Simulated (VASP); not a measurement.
**LiH: single point with PBE**

Crystal: LiH.

```
CELL_PARAMETERS angstrom
2.92117 0.00000 0.00000
0.00000 2.92117 0.00000
0.00000 0.00000 2.92117
ATOMIC_POSITIONS crystal
Li 0.00000 0.00000 0.00000
H 0.50000 0.50000 0.50000
```

This cell differs from its parent crystal: Cs replaced by Li, lengths x 0.747, strained.

- Program: VASP 6.6.1
- Task: single point
- Functional: PBE
- Potentials or basis: VASP PAW PBE potentials, release 64 (Li_sv, H)
- Cutoff: 750 eV
- k mesh: 10 × 10 × 10
- Occupations: gaussian, width 0.02 eV
- Spin: no spin polarisation
- Dipole correction: no
- Further INCAR settings: ALGO = Normal; EDIFF = 1e-06; NBANDS = 9

```json
{"Pressure": "-7.7 GPa", "Band gap on the k mesh": "0.88 eV (least direct gap 3.84 eV)"}
```

Levels at points of the mesh, in eV from the valence-band top:
| k point | band 1 | band 2 | band 3 | band 4 | band 5 |
| --- | --- | --- | --- | --- | --- |
| (0.00, 0.00, 0.00) | -47.71 | -6.10 | 8.28 | 9.66 | 9.66 |
| (0.50, 0.00, 0.00) | -47.70 | -4.17 | 0.88 | 8.42 | 12.58 |
| (0.50, 0.50, 0.00) | -47.69 | -1.64 | 2.20 | 2.20 | 6.58 |
| (0.50, 0.50, 0.50) | -47.68 | 0.00 | 5.61 | 5.61 | 5.61 |

It took 11 s on 1 thread of AMD EPYC 7R13 Processor (Zen 3), with other jobs on the host, peak memory 0.13 GiB.

Caveat: the cell differs from its parent crystal (Cs replaced by Li, lengths x 0.747, strained); the cell stands under tension. A k mesh can miss the band edges.
